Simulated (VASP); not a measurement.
Input of a VASP 6.6.1 run:

INCAR

```
  PREC = Accurate
  ENCUT = 520
  EDIFF = 1E-6
  ISMEAR = 0
  SIGMA = 0.1
  LREAL = False
  LASPH = True
  NELM = 80
  ALGO = Normal
  ISIF = 2
  LWAVE = False
  LCHARG = True
  LDIPOL = True
  IDIPOL = 3
  DIPOL = 0.5 0.5 0.321
  GGA = PE
  LELF = True
  LVHAR = True
  LVACPOTAV = True
  NBANDS = 80
```

KPOINTS

```
regular mesh
0
Gamma
  6 6 1
```

File POSCAR:

```
Cu12N
1.0
    5.1319544695      0.0000000000      0.0000000000
   -2.5659772347      4.4444029416      0.0000000000
    0.0000000000      0.0000000000     19.6215699228
Cu N
12 1
Direct
    0.3333333333      0.1666666667      0.2038572864
    0.3333333333      0.6666666667      0.2038572864
    0.8333333333      0.1666666667      0.2038572864
    0.8333333333      0.6666666667      0.2038572864
    0.1666666667      0.3333333333      0.3088787979
    0.1666666667      0.8333333333      0.3088787979
    0.6666666667      0.3333333333      0.3088787979
    0.6666666667      0.8333333333      0.3088787979
    0.0000000000      0.0000000000      0.4139103015
    0.0000000000      0.5000000000      0.4139103015
    0.5000000000      0.0000000000      0.4139103015
    0.5000000000      0.5000000000      0.4139103015
    0.3333333333      0.1666666667      0.4684180671
```

Potentials or basis: VASP PAW PBE potentials, release 64 (Cu, N).

The run is started by

```bash
$ cat potpaw_PBE.64/Cu/POTCAR potpaw_PBE.64/N/POTCAR > POTCAR
$ mpirun -np 1 vasp_std > vasp.out
```

(1) Predict the band gap on the k mesh.

(2) Estimate the largest force.

## Answers

(1) zero (an odd number of electrons rules out a gap without spin polarisation).

(2) 0.774 eV/Å.

The PBE single point behind this (13 atoms in its input) took 15 min of wall time on one MPI rank of Intel Xeon 8481C. The host was shared with other jobs.
